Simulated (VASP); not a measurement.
# PbSe (Fm-3m) in VASP: single point with PBE

Aim: the single point of PbSe with PBE.

Everything below comes from runs of VASP 6.6.1. Logs are shortened: lines on timing, memory, paths and dates and some standing lists are left out, and cuts for length are marked.

## (1) The cell of the first run

It takes space group Fm-3m (No. 225, cubic). The conventional cell has a = 6.218 Å, b = 6.218 Å, c = 6.218 Å, α = 90.00°, β = 90.00°, γ = 90.00°. Pb (site symmetry m-3m) has 6 Se at 3.11 Å within 4.1 Å. Within 4.1 Å of Se (site symmetry m-3m) lie 6 Pb at 3.11 Å.

## (2) Single point, PBE

File INCAR:

```
SYSTEM = PbSe
  PREC = Accurate
  ENCUT = 500
  EDIFF = 1E-6
  ISMEAR = 0
  SIGMA = 0.02
  LREAL = .FALSE.
  LASPH = .TRUE.
  NELM = 120
  ALGO = Normal
  ISIF = 2
  LWAVE = .FALSE.
  LCHARG = .FALSE.
  GGA = PE
  NBANDS = 17
  GGA_COMPAT = .FALSE.
```

File KPOINTS:

```
Automatic mesh
0
G
  10 10 10
  0 0 0
```

File POSCAR:

```
PbSe
1.0
    0.0000000000      3.1088963719      3.1088963719
    3.1088963719      0.0000000000      3.1088963719
    3.1088963719      3.1088963719      0.0000000000
Pb Se
1 1
Direct
    0.0000000000      0.0000000000      0.0000000000
    0.5000000000      0.5000000000      0.5000000000
```

Potentials or basis: VASP PAW PBE potentials, release 64 (Pb_d, Se).

Command:

```sh
$ cat potpaw_PBE.64/Pb_d/POTCAR potpaw_PBE.64/Se/POTCAR > POTCAR
$ mpirun -np 1 vasp_std > vasp.out
```

OUTCAR:

```text
SYSTEM = PbSe
   PREC = Accurate
   ENCUT = 500
   EDIFF = 1E-6
   ISMEAR = 0
   LREAL = .FALSE.
   LASPH = .TRUE.
   NELM = 120
   ISIF = 2
   GGA = PE

 ion  position               nearest neighbor table
   1  0.000  0.000  0.000-   2 3.11   2 3.11   2 3.11   2 3.11   2 3.11   2 3.11
   2  0.500  0.500  0.500-   1 3.11   1 3.11   1 3.11   1 3.11   1 3.11   1 3.11

  LATTYP: Found a face centered cubic cell.
 ALAT       =     6.2177927438

  Lattice vectors:

 A1 = (   0.0000000000,   3.1088963719,   3.1088963719)
 A2 = (   3.1088963719,   0.0000000000,   3.1088963719)
 A3 = (   3.1088963719,   3.1088963719,   0.0000000000)

Analysis of symmetry for initial positions (statically):
=====================================================================
 Subroutine PRICEL returns:
 Original cell was already a primitive cell.

 Routine SETGRP: Setting up the symmetry group for a
 face centered cubic supercell.

 Subroutine GETGRP returns: Found 48 space group operations
 (whereof 48 operations were pure point group operations)
 out of a pool of 48 trial point group operations.

The static configuration has the point symmetry O_h .

Analysis of symmetry for dynamics (positions and initial velocities):
=====================================================================
 Subroutine PRICEL returns:
 Original cell was already a primitive cell.

 Routine SETGRP: Setting up the symmetry group for a
 face centered cubic supercell.

 Subroutine GETGRP returns: Found 48 space group operations
 (whereof 48 operations were pure point group operations)
 out of a pool of 48 trial point group operations.

The dynamic configuration has the point symmetry O_h .

 Subroutine INISYM returns: Found 48 space group operations
 (whereof 48 operations are pure point group operations),
 and found     1 'primitive' translations

----------------------------------------------------------------------------------------

                                     Primitive cell

  volume of cell :      60.0964

  direct lattice vectors                    reciprocal lattice vectors
     0.000000000  3.108896372  3.108896372    -0.160828777  0.160828777  0.160828777
     3.108896372  0.000000000  3.108896372     0.160828777 -0.160828777  0.160828777
     3.108896372  3.108896372  0.000000000     0.160828777  0.160828777 -0.160828777

  length of vectors
     4.396643413  4.396643413  4.396643413     0.278563612  0.278563612  0.278563612

  position of ions in fractional coordinates (direct lattice)
     0.000000000  0.000000000  0.000000000
     0.500000000  0.500000000  0.500000000

  ion indices of the primitive-cell ions
   primitive index   ion index
                 1           1
                 2           2

----------------------------------------------------------------------------------------

 KPOINTS: Automatic mesh

Automatic generation of k-mesh.
 Grid dimensions read from file:
 generate k-points for:   10   10   10

 Generating k-lattice:

  Cartesian coordinates                     Fractional coordinates (reciprocal lattice)
    -0.016082878  0.016082878  0.016082878     0.100000000  0.000000000  0.000000000
     0.016082878 -0.016082878  0.016082878     0.000000000  0.100000000  0.000000000
     0.016082878  0.016082878 -0.016082878     0.000000000  0.000000000  0.100000000

  Length of vectors
     0.027856361  0.027856361  0.027856361

  Shift w.r.t. Gamma in fractional coordinates (k-lattice)
     0.000000000  0.000000000  0.000000000

 Subroutine IBZKPT returns following result:
 ===========================================

 Found     47 irreducible k-points:

 Following reciprocal coordinates:
            Coordinates               Weight
  0.000000  0.000000  0.000000      1.000000
  0.100000  0.000000  0.000000      8.000000
  0.200000  0.000000  0.000000      8.000000
  0.300000  0.000000  0.000000      8.000000
  0.400000  0.000000  0.000000      8.000000
  0.500000  0.000000  0.000000      4.000000
[... 16 lines left out ...]
  0.300000  0.300000  0.000000      6.000000
  0.400000  0.300000  0.000000     24.000000
 [... further k-points ...]
   k-points           NKPTS =     47   k-points in BZ     NKDIM =     47   number of bands    NBANDS=     17
   number of dos      NEDOS =    301   number of ions     NIONS =      2
   total plane-waves  NPLWV =  32768
   dimension x,y,z NGX =    32 NGY =   32 NGZ =   32
   dimension x,y,z NGXF=    64 NGYF=   64 NGZF=   64
   ions per type =               1   1
   NGX,Y,Z   is equivalent  to a cutoff of  12.10, 12.10, 12.10 a.u.
   NGXF,Y,Z  is equivalent  to a cutoff of  24.20, 24.20, 24.20 a.u.
 SYSTEM =  PbSe
   PREC   = accura    normal or accurate (medium, high low for compatibility)
   ISTART =      0    job   : 0-new  1-cont  2-samecut
   ICHARG =      2    charge: 1-file 2-atom 10-const
   ISPIN  =      1    spin polarized calculation?
   LNONCOLLINEAR =      F non collinear calculations
   LSORBIT =      F    spin-orbit coupling
   LASPH  =      T    aspherical Exc in radial PAW
   ENCUT  =  500.0 eV  36.75 Ry    6.06 a.u.   8.02  8.02  8.02*2*pi/ulx,y,z
   NELM   =    120;   NELMIN=  2; NELMDL= -5     # of ELM steps
   EDIFF  = 0.1E-05   stopping-criterion for ELM
   LREAL  =      F    real-space projection
   EDIFFG = 0.1E-04   stopping-criterion for IOM
   NSW    =      0    number of steps for IOM
   IBRION =     -1    ionic relax: 0-MD 1-quasi-New 2-CG
   NFREE  =      0    steps in history (QN), initial steepest desc. (CG)
   ISIF   =      2    stress and relaxation
   ISYM   =      2    0-nonsym 1-usesym 2-fastsym
   POTIM  = 0.5000    time-step for ionic-motion
   TEBEG  =    0.0;   TEEND  =   0.0 temperature during run
   PSTRESS=    0.0 pullay stress
   NELECT =      20.0000    total number of electrons
   NUPDOWN=      -1.0000    fix difference up-down
   EMIN   =  10.00;   EMAX   =-10.00  energy-range for DOS
   EFERMI =   0.00;   METHOD = LEGACY
   ISMEAR =     0;   SIGMA  =   0.02  broadening in eV -4-tet -1-fermi 0-gaus
   EFERMI_NEDOS =   21; number of points for ismear=-14 and -15
   IALGO  =     38    algorithm
   IMIX   =      4    mixing-type and parameters
     AMIX     =   0.40;   BMIX     =  1.00
     AMIX_MAG =   1.60;   BMIX_MAG =  1.00
  volume/ion in A,a.u.               =      30.05       202.78
  Fermi-wavevector in a.u.,A,eV,Ry     =   1.134493  2.143881 17.511718  1.287075
  Thomas-Fermi vector in A             =   2.271197
   LORBIT       =      0    0 simple, 1 ext, 2 COOP (PROOUT), +10 PAW based schemes
   GGA     = PE    functional components
   LHFCALC =     F    Hartree Fock is set to
   AEXX    =    0.0000 exact exchange contribution
   IVDW    =     0    specifies the selected vdW correction
   LEPSILON=     F    determine dielectric tensor
   LRPA    =     F    only Hartree local field effects (RPA)
 non-spin polarized calculation
 Gauss-broadening in eV      SIGMA  =   0.02
  energy-cutoff  :      500.00
  volume of cell :       60.10
 maximum number of plane-waves:      1542
   NGX = 17   NGY = 17   NGZ = 17

 number of electron      19.9999995 magnetization

 Free energy of the ion-electron system (eV)
  ---------------------------------------------------
  ext. energy  EPLUGINS =         0.00000000
  ---------------------------------------------------
  free energy    TOTEN  =        -8.19818598 eV

  energy without entropy =       -8.19818598  energy(sigma->0) =       -8.19818598

 E-fermi :   4.6380     XC(G=0):  -9.3151

 val. band max:        4.4675878626   @ k =   0.5000   0.0000   0.0000
 cond. band min:       4.9053157282   @ k =   0.5000   0.0000   0.0000
 fundamental gap:      0.4377278657
 Fermi energy:         4.6379522985

 k-point     1 :       0.0000    0.0000    0.0000
  band No.  band energies     occupation
      1     -12.2662      2.00000
      2     -12.2662      2.00000
      3     -12.2662      2.00000
      4     -12.2600      2.00000
      5     -12.2600      2.00000
      6      -8.7061      2.00000
[... 9 lines left out ...]
     16      11.1172      0.00000
     17      12.6184      0.00000

 k-point     2 :       0.1000    0.0000    0.0000
  band No.  band energies     occupation
      1     -12.2658      2.00000
      2     -12.2651      2.00000
      3     -12.2651      2.00000
      4     -12.2604      2.00000
      5     -12.2604      2.00000
      6      -8.6362      2.00000
[... 9 lines left out ...]
     16      11.3328      0.00000
     17      13.3423      0.00000

 k-point     3 :       0.2000    0.0000    0.0000
  band No.  band energies     occupation
      1     -12.2683      2.00000
      2     -12.2683      2.00000
      3     -12.2649      2.00000
      4     -12.2553      2.00000
      5     -12.2553      2.00000
      6      -8.4378      2.00000
[... 9 lines left out ...]
     16      11.8917      0.00000
     17      14.7384      0.00000

 k-point     4 :       0.3000    0.0000    0.0000
  band No.  band energies     occupation
      1     -12.2740      2.00000
      2     -12.2740      2.00000
      3     -12.2640      2.00000
      4     -12.2471      2.00000
      5     -12.2471      2.00000
      6      -8.1525      2.00000
[... 9 lines left out ...]
     16      12.7444      0.00000
     17      16.0185      0.00000
[... 343 lines left out ...]
      1     -12.2783      2.00000
      2     -12.2718      2.00000
      3     -12.2618      2.00000
      4     -12.2527      2.00000
      5     -12.2460      2.00000
      6      -8.0524      2.00000
[... 9 lines left out ...]
     16      13.9394      0.00000
     17      14.6107      0.00000

 k-point    23 :       0.3000    0.3000    0.0000
  band No.  band energies     occupation
      1     -12.3136      2.00000
      2     -12.2758      2.00000
      3     -12.2497      2.00000
      4     -12.2425      2.00000
      5     -12.2425      2.00000
      6      -7.9569      2.00000
[... 9 lines left out ...]
     16      14.4911      0.00000
     17      14.9838      0.00000

 k-point    24 :       0.4000    0.3000    0.0000
  band No.  band energies     occupation
      1     -12.3267      2.00000
      2     -12.2757      2.00000
      3     -12.2511      2.00000
      4     -12.2385      2.00000
      5     -12.2362      2.00000
      6      -7.7415      2.00000
[... 9 lines left out ...]
     16      15.1657      0.00000
     17      15.8805      0.00000

 [... further k-points ...]

------------------------ aborting loop because EDIFF is reached ----------------------------------------

  FORCE on cell =-STRESS in cart. coord.  units (eV):
  Direction    XX          YY          ZZ          XY          YZ          ZX
  --------------------------------------------------------------------------------------
  -------------------------------------------------------------------------------------
  Total       -0.0058892     -0.0058892     -0.0058892     -0.0000000      0.0000000      0.0000000
  in kB       -0.1570070     -0.1570070     -0.1570070     -0.0000000      0.0000000      0.0000000
  external PRESSURE =      -0.1570070 kB  Pullay stress =       0.0000000 kB

 VOLUME and BASIS-vectors are now :
 -----------------------------------------------------------------------------
  energy-cutoff  :      500.00
  volume of cell :       60.10
      direct lattice vectors                 reciprocal lattice vectors
     0.000000000  3.108896372  3.108896372    -0.160828777  0.160828777  0.160828777
     3.108896372  0.000000000  3.108896372     0.160828777 -0.160828777  0.160828777
     3.108896372  3.108896372  0.000000000     0.160828777  0.160828777 -0.160828777

 POSITION                                       TOTAL-FORCE (eV/Angst)
 -----------------------------------------------------------------------------------
      0.00000      0.00000      0.00000         0.000000      0.000000     -0.000000
      3.10890      3.10890      3.10890        -0.000000      0.000000      0.000000
 -----------------------------------------------------------------------------------
    total drift:                                0.000000     -0.000000     -0.000000

  FREE ENERGIE OF THE ION-ELECTRON SYSTEM (eV)
  ---------------------------------------------------
  free  energy   TOTEN  =        -8.1981859847 eV

  energy  without entropy=       -8.1981859847  energy(sigma->0) =       -8.19818598
```

Wall time 26 s (1 thread of Intel Xeon (Emerald Rapids), shared host); peak memory 0.2 GiB.

What came out:

```yaml
Free_energy: -8.1982 eV
Pressure: 0.0 GPa
Band_gap_on_the_k_mesh: 0.44 eV
```

Caveat: spin-orbit coupling is left out, which moves the levels of the heavy elements. A k mesh can miss the band edges.
